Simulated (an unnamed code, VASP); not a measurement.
**Two plane-wave programs on Zr2Cl**

```
Zr Cl
1.0
     4.01396    0.00000    0.00000
     0.00000    4.01396    0.00000
     0.00000    0.00000    7.35001
Zr Cl
4 2
Direct
  0.50000 0.50000 0.00000
  0.00000 0.00000 0.00000
  0.50000 0.00000 0.37087
  0.00000 0.50000 0.62913
  0.50000 0.00000 0.73820
  0.00000 0.50000 0.26180
```

Change from the starting cell: species swapped into the Cu2As type (P4/nmm, No. 129).

Alike in both runs: task single point; functional PBE; k mesh 4 × 4 × 4; occupations gaussian, width 0.1 eV; collinear spin.

|  | VASP | unnamed code |
| --- | --- | --- |
| version | VASP 6.6.1 | unnamed code |
| potentials or method | VASP PAW PBE potentials, release 64 (Zr_sv, Cl) | scalar-relativistic, plane waves, PAW |
| plane-wave cutoff (eV) | 520 | 420 |
| valence electrons in the cell | 62 | 62 |

```csv
,VASP,unnamed code,unnamed code less VASP
gap on the k mesh at the Fermi level (eV),none,none,-
pressure (GPa),0.4,0.2,-0.20
"traceless stress, the component that is largest in VASP (GPa)",0.07,0.05,-0.015
rms of the force components (eV/Å),0.013,0.010,-0.0021
net moment per atom (μB),0.00,0.00,0.000
```

Atom by atom the forces differ by 0.003 eV/Å (rms over components). A gap of «none» marks a metal or a gap that the smearing closes. The unnamed code's warnings: seeded moment not kept.

The k mesh is coarse, so the values compare programs but aren't converged.

Run times:

- unnamed code: 40 s of wall time on 1 thread of an Intel Xeon at 2.5 GHz (Skylake/Cascade Lake), started by `dft run input.yaml --threads 1 --pin off --max-ram 2560MiB --backend cpu --events-out ev --progress --plain --runs-dir out`.

Each run was timed once on a shared host, so it is rough. A time includes anything else that the run computed. The unnamed code was a development build. These times show the scale of the cost.
